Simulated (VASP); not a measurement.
# Au (Pm-3m) in VASP: single point with LDA

Aim: the single point of Au with LDA.

Program: VASP 6.6.1. These are calculated values, not measurements. Logs are shortened: lines on timing, memory, paths and dates and some standing lists are left out, and cuts for length are marked.

### 1 The cell of the first run

The structure is cubic, space group Pm-3m (No. 221). Conventional cell: a = 5.473 Å, b = 5.473 Å, c = 5.473 Å, α = 90.00°, β = 90.00°, γ = 90.00°.

This isn't the form of Au at room conditions, which is fcc.

### 2 Single point, LDA

File INCAR:

```
PREC = Accurate
ENCUT = 500
EDIFF = 1E-6
ISMEAR = -1
SIGMA = 0.05
LREAL = False
LASPH = True
NELM = 120
ALGO = Normal
ISIF = 2
LWAVE = False
LCHARG = True
GGA = CA
LELF = True
LVHAR = True
NBANDS = 12
GGA_COMPAT = False
```

File KPOINTS:

```
Automatic mesh
0
Gamma
  4 4 4
```

File POSCAR:

```
Au
1.0
    5.4725400000      0.0000000000      0.0000000000
    0.0000000000      5.4725400000      0.0000000000
    0.0000000000      0.0000000000      5.4725400000
Au
1
Direct
    0.0000000000      0.0000000000      0.0000000000
```

Potentials or basis: VASP PAW LDA potentials, release 64 (Au).

Run with:

```sh
$ cat potpaw_LDA.64/Au/POTCAR > POTCAR
$ mpirun -np 1 vasp_std > vasp.out
```

OUTCAR:

```text
PREC = Accurate
   ENCUT = 500
   EDIFF = 1E-6
   ISMEAR = -1
   LREAL = False
   LASPH = True
   NELM = 120
   ISIF = 2
   GGA = CA

 ion  position               nearest neighbor table
   1  0.000  0.000  0.000-

  LATTYP: Found a simple cubic cell.
 ALAT       =     5.4725400000

  Lattice vectors:

 A1 = (   5.4725400000,   0.0000000000,   0.0000000000)
 A2 = (   0.0000000000,   5.4725400000,   0.0000000000)
 A3 = (   0.0000000000,   0.0000000000,   5.4725400000)

Analysis of symmetry for initial positions (statically):
=====================================================================
 Subroutine PRICEL returns:
 Original cell was already a primitive cell.

 Routine SETGRP: Setting up the symmetry group for a
 simple cubic supercell.

 Subroutine GETGRP returns: Found 48 space group operations
 (whereof 48 operations were pure point group operations)
 out of a pool of 48 trial point group operations.

The static configuration has the point symmetry O_h .

Analysis of symmetry for dynamics (positions and initial velocities):
=====================================================================
 Subroutine PRICEL returns:
 Original cell was already a primitive cell.

 Routine SETGRP: Setting up the symmetry group for a
 simple cubic supercell.

 Subroutine GETGRP returns: Found 48 space group operations
 (whereof 48 operations were pure point group operations)
 out of a pool of 48 trial point group operations.

The dynamic configuration has the point symmetry O_h .

 Subroutine INISYM returns: Found 48 space group operations
 (whereof 48 operations are pure point group operations),
 and found     1 'primitive' translations

----------------------------------------------------------------------------------------

                                     Primitive cell

  volume of cell :     163.8954

  direct lattice vectors                    reciprocal lattice vectors
     5.472540000  0.000000000  0.000000000     0.182730505  0.000000000  0.000000000
     0.000000000  5.472540000  0.000000000     0.000000000  0.182730505  0.000000000
     0.000000000  0.000000000  5.472540000     0.000000000  0.000000000  0.182730505

  length of vectors
     5.472540000  5.472540000  5.472540000     0.182730505  0.182730505  0.182730505

  position of ions in fractional coordinates (direct lattice)
     0.000000000  0.000000000  0.000000000

  ion indices of the primitive-cell ions
   primitive index   ion index
                 1           1

----------------------------------------------------------------------------------------

 KPOINTS: Automatic mesh

Automatic generation of k-mesh.
 Grid dimensions read from file:
 generate k-points for:    4    4    4

 Generating k-lattice:

  Cartesian coordinates                     Fractional coordinates (reciprocal lattice)
     0.045682626  0.000000000  0.000000000     0.250000000  0.000000000  0.000000000
     0.000000000  0.045682626  0.000000000     0.000000000  0.250000000  0.000000000
     0.000000000  0.000000000  0.045682626     0.000000000  0.000000000  0.250000000

  Length of vectors
     0.045682626  0.045682626  0.045682626

  Shift w.r.t. Gamma in fractional coordinates (k-lattice)
     0.000000000  0.000000000  0.000000000

 Subroutine IBZKPT returns following result:
 ===========================================

 Found     10 irreducible k-points:

 Following reciprocal coordinates:
            Coordinates               Weight
  0.000000  0.000000  0.000000      1.000000
  0.250000  0.000000  0.000000      6.000000
  0.500000  0.000000  0.000000      3.000000
  0.250000  0.250000  0.000000     12.000000
  0.500000  0.250000  0.000000     12.000000
  0.500000  0.500000  0.000000      3.000000
  0.250000  0.250000  0.250000      8.000000
  0.500000  0.250000  0.250000     12.000000
  0.500000  0.500000  0.250000      6.000000
  0.500000  0.500000  0.500000      1.000000
   k-points           NKPTS =     10   k-points in BZ     NKDIM =     10   number of bands    NBANDS=     12
   number of dos      NEDOS =    301   number of ions     NIONS =      1
   total plane-waves  NPLWV =  64000
   dimension x,y,z NGX =    40 NGY =   40 NGZ =   40
   dimension x,y,z NGXF=    80 NGYF=   80 NGZF=   80
   ions per type =               1
   NGX,Y,Z   is equivalent  to a cutoff of  12.15, 12.15, 12.15 a.u.
   NGXF,Y,Z  is equivalent  to a cutoff of  24.30, 24.30, 24.30 a.u.
 SYSTEM =  unknown system
   PREC   = accura    normal or accurate (medium, high low for compatibility)
   ISTART =      0    job   : 0-new  1-cont  2-samecut
   ICHARG =      2    charge: 1-file 2-atom 10-const
   ISPIN  =      1    spin polarized calculation?
   LNONCOLLINEAR =      F non collinear calculations
   LSORBIT =      F    spin-orbit coupling
   LASPH  =      T    aspherical Exc in radial PAW
   ENCUT  =  500.0 eV  36.75 Ry    6.06 a.u.   9.98  9.98  9.98*2*pi/ulx,y,z
   NELM   =    120;   NELMIN=  2; NELMDL= -5     # of ELM steps
   EDIFF  = 0.1E-05   stopping-criterion for ELM
   LREAL  =      F    real-space projection
   EDIFFG = 0.1E-04   stopping-criterion for IOM
   NSW    =      0    number of steps for IOM
   IBRION =     -1    ionic relax: 0-MD 1-quasi-New 2-CG
   NFREE  =      0    steps in history (QN), initial steepest desc. (CG)
   ISIF   =      2    stress and relaxation
   ISYM   =      2    0-nonsym 1-usesym 2-fastsym
   POTIM  = 0.5000    time-step for ionic-motion
   TEBEG  =    0.0;   TEEND  =   0.0 temperature during run
   PSTRESS=    0.0 pullay stress
   NELECT =      11.0000    total number of electrons
   NUPDOWN=      -1.0000    fix difference up-down
   EMIN   =  10.00;   EMAX   =-10.00  energy-range for DOS
   EFERMI =   0.00;   METHOD = LEGACY
   ISMEAR =    -1;   SIGMA  =   0.05  broadening in eV -4-tet -1-fermi 0-gaus
   EFERMI_NEDOS =   21; number of points for ismear=-14 and -15
   IALGO  =     38    algorithm
   IMIX   =      4    mixing-type and parameters
     AMIX     =   0.40;   BMIX     =  1.00
     AMIX_MAG =   1.60;   BMIX_MAG =  1.00
  volume/ion in A,a.u.               =     163.90      1106.02
  Fermi-wavevector in a.u.,A,eV,Ry     =   0.665299  1.257233  6.022246  0.442623
  Thomas-Fermi vector in A             =   1.739251
   LORBIT       =      0    0 simple, 1 ext, 2 COOP (PROOUT), +10 PAW based schemes
   GGA     = CA    functional components
   LHFCALC =     F    Hartree Fock is set to
   AEXX    =    0.0000 exact exchange contribution
   IVDW    =     0    specifies the selected vdW correction
   LEPSILON=     F    determine dielectric tensor
   LRPA    =     F    only Hartree local field effects (RPA)
 non-spin polarized calculation
  energy-cutoff  :      500.00
  volume of cell :      163.90
 maximum number of plane-waves:      4224
 NGX is ok and might be reduce to    40

 number of electron      10.9999995 magnetization

 Free energy of the ion-electron system (eV)
  ---------------------------------------------------
  ext. energy  EPLUGINS =         0.00000000
  ---------------------------------------------------
  free energy    TOTEN  =        -0.16184056 eV

  energy without entropy =       -0.12512451  energy(sigma->0) =       -0.14348254

 E-fermi :  -4.6598     XC(G=0):  -3.6378

 val. band max:       -4.6755109835   @ k =   0.2500   0.2500   0.2500
 cond. band min:      -4.6488562486   @ k =   0.5000   0.2500   0.0000
 fundamental gap:      0.0266547349
 Fermi energy:        -4.6598258771

 k-point     1 :       0.0000    0.0000    0.0000
  band No.  band energies     occupation
      1      -5.8097      2.00000
      2      -5.8097      2.00000
      3      -5.7601      2.00000
      4      -5.7601      2.00000
      5      -5.7601      2.00000
      6      -5.0138      1.99832
      7       1.5672      0.00000
      8       1.5672      0.00000
      9       1.5672      0.00000
     10       1.7300      0.00000
     11       3.9836      0.00000
     12       3.9836      0.00000

 k-point     2 :       0.2500    0.0000    0.0000
  band No.  band energies     occupation
      1      -5.8085      2.00000
      2      -5.7905      2.00000
      3      -5.7667      2.00000
      4      -5.7667      2.00000
      5      -5.7596      2.00000
      6      -4.8946      1.98188
      7       0.0808      0.00000
      8       1.7374      0.00000
      9       1.7374      0.00000
     10       2.5923      0.00000
     11       4.2550      0.00000
     12       5.1266      0.00000

 k-point     3 :       0.5000    0.0000    0.0000
  band No.  band energies     occupation
      1      -5.8073      2.00000
      2      -5.7736      2.00000
      3      -5.7733      2.00000
      4      -5.7733      2.00000
      5      -5.7590      2.00000
      6      -4.7524      1.72875
      7      -0.6528      0.00000
      8       1.9412      0.00000
      9       1.9412      0.00000
     10       3.1280      0.00000
     11       4.3350      0.00000
     12       4.8548      0.00000

 k-point     4 :       0.2500    0.2500    0.0000
  band No.  band energies     occupation
      1      -5.7992      2.00000
      2      -5.7773      2.00000
      3      -5.7746      2.00000
      4      -5.7662      2.00000
      5      -5.7660      2.00000
      6      -4.7822      1.84080
      7       0.1549      0.00000
      8       0.5094      0.00000
      9       1.9011      0.00000
     10       3.3933      0.00000
     11       3.9463      0.00000
     12       5.7016      0.00000

 k-point     5 :       0.5000    0.2500    0.0000
  band No.  band energies     occupation
      1      -5.7962      2.00000
      2      -5.7824      2.00000
      3      -5.7726      2.00000
      4      -5.7654      2.00000
      5      -5.7600      2.00000
      6      -4.6489      0.89074
      7      -0.4236      0.00000
      8       0.6317      0.00000
      9       2.0946      0.00000
     10       3.0161      0.00000
     11       4.0387      0.00000
     12       5.2031      0.00000

 k-point     6 :       0.5000    0.5000    0.0000
  band No.  band energies     occupation
      1      -5.7913      2.00000
      2      -5.7909      2.00000
      3      -5.7718      2.00000
      4      -5.7718      2.00000
      5      -5.7426      2.00000
      6      -4.5264      0.12980
      7      -0.1044      0.00000
      8      -0.1044      0.00000
      9       2.1283      0.00000
     10       2.2718      0.00000
     11       4.6708      0.00000
     12       5.6052      0.00000

 k-point     7 :       0.2500    0.2500    0.2500
  band No.  band energies     occupation
      1      -5.7767      2.00000
      2      -5.7767      2.00000
      3      -5.7742      2.00000
      4      -5.7733      2.00000
      5      -5.7733      2.00000
      6      -4.6755      1.15558
      7       0.2651      0.00000
      8       0.7102      0.00000
      9       0.7102      0.00000
     10       3.6429      0.00000
     11       4.4921      0.00000
     12       4.4921      0.00000

 k-point     8 :       0.5000    0.2500    0.2500
  band No.  band energies     occupation
      1      -5.7817      2.00000
      2      -5.7810      2.00000
      3      -5.7755      2.00000
      4      -5.7730      2.00000
      5      -5.7556      2.00000
      6      -4.5496      0.19852
      7      -0.2014      0.00000
      8       0.7162      0.00000
      9       0.9703      0.00000
     10       3.0631      0.00000
     11       3.6758      0.00000
     12       4.6599      0.00000

 k-point     9 :       0.5000    0.5000    0.2500
  band No.  band energies     occupation
      1      -5.7900      2.00000
      2      -5.7803      2.00000
      3      -5.7803      2.00000
      4      -5.7656      2.00000
      5      -5.7422      2.00000
      6      -4.4329      0.02117
      7       0.1020      0.00000
      8       0.1020      0.00000
      9       1.0949      0.00000
     10       2.4188      0.00000
     11       3.9484      0.00000
     12       3.9484      0.00000

 k-point    10 :       0.5000    0.5000    0.5000
  band No.  band energies     occupation
      1      -5.7888      2.00000
      2      -5.7888      2.00000
      3      -5.7888      2.00000
      4      -5.7418      2.00000
      5      -5.7418      2.00000
      6      -4.3237      0.00241
      7       0.3703      0.00000
      8       0.3703      0.00000
      9       0.3703      0.00000
     10       3.0913      0.00000
     11       3.0913      0.00000
     12       3.0913      0.00000

------------------------ aborting loop because EDIFF is reached ----------------------------------------

  FORCE on cell =-STRESS in cart. coord.  units (eV):
  Direction    XX          YY          ZZ          XY          YZ          ZX
  --------------------------------------------------------------------------------------
  -------------------------------------------------------------------------------------
  Total       -0.3237417     -0.3237417     -0.3237417      0.0000000      0.0000000      0.0000000
  in kB       -3.1647719     -3.1647719     -3.1647719      0.0000000      0.0000000      0.0000000
  external PRESSURE =      -3.1647719 kB  Pullay stress =       0.0000000 kB

 VOLUME and BASIS-vectors are now :
 -----------------------------------------------------------------------------
  energy-cutoff  :      500.00
  volume of cell :      163.90
      direct lattice vectors                 reciprocal lattice vectors
     5.472540000  0.000000000  0.000000000     0.182730505  0.000000000  0.000000000
     0.000000000  5.472540000  0.000000000     0.000000000  0.182730505  0.000000000
     0.000000000  0.000000000  5.472540000     0.000000000  0.000000000  0.182730505

 POSITION                                       TOTAL-FORCE (eV/Angst)
 -----------------------------------------------------------------------------------
      0.00000      0.00000      0.00000         0.000000      0.000000      0.000000
 -----------------------------------------------------------------------------------
    total drift:                               -0.000000     -0.000000      0.000000

  FREE ENERGIE OF THE ION-ELECTRON SYSTEM (eV)
  ---------------------------------------------------
  free  energy   TOTEN  =        -0.1618405647 eV

  energy  without entropy=       -0.1251245132  energy(sigma->0) =       -0.14348254
```

It took 14 s on 1 thread of Intel Xeon 8481C, shared host; peak memory 0.19 GiB.

What came out:

| Quantity | Value |
| --- | --- |
| Free energy | -0.1618 eV |
| Pressure | -0.3 GPa |
| Band gap on the k mesh | zero (an odd number of electrons rules out a gap without spin polarisation) |

Levels at points of the mesh, in eV from the Fermi level:
```tsv
k point	band 1	band 2	band 3	band 4	band 5	band 6	band 7	band 8	band 9	band 10
(0.00, 0.00, 0.00)	-1.15	-1.15	-1.10	-1.10	-1.10	-0.35	6.23	6.23	6.23	6.39
(0.50, 0.00, 0.00)	-1.15	-1.11	-1.11	-1.11	-1.10	-0.09	4.01	6.60	6.60	7.79
(0.50, 0.50, 0.00)	-1.13	-1.13	-1.11	-1.11	-1.08	0.13	4.56	4.56	6.79	6.93
(0.50, 0.50, 0.50)	-1.13	-1.13	-1.13	-1.08	-1.08	0.34	5.03	5.03	5.03	7.75
```

Caveat: the nearest neighbours stand farther apart than a usual bond; spin-orbit coupling is left out, which moves the levels of the heavy elements.

The gap in the log of VASP goes by the Fermi energy; the results here count the filled bands.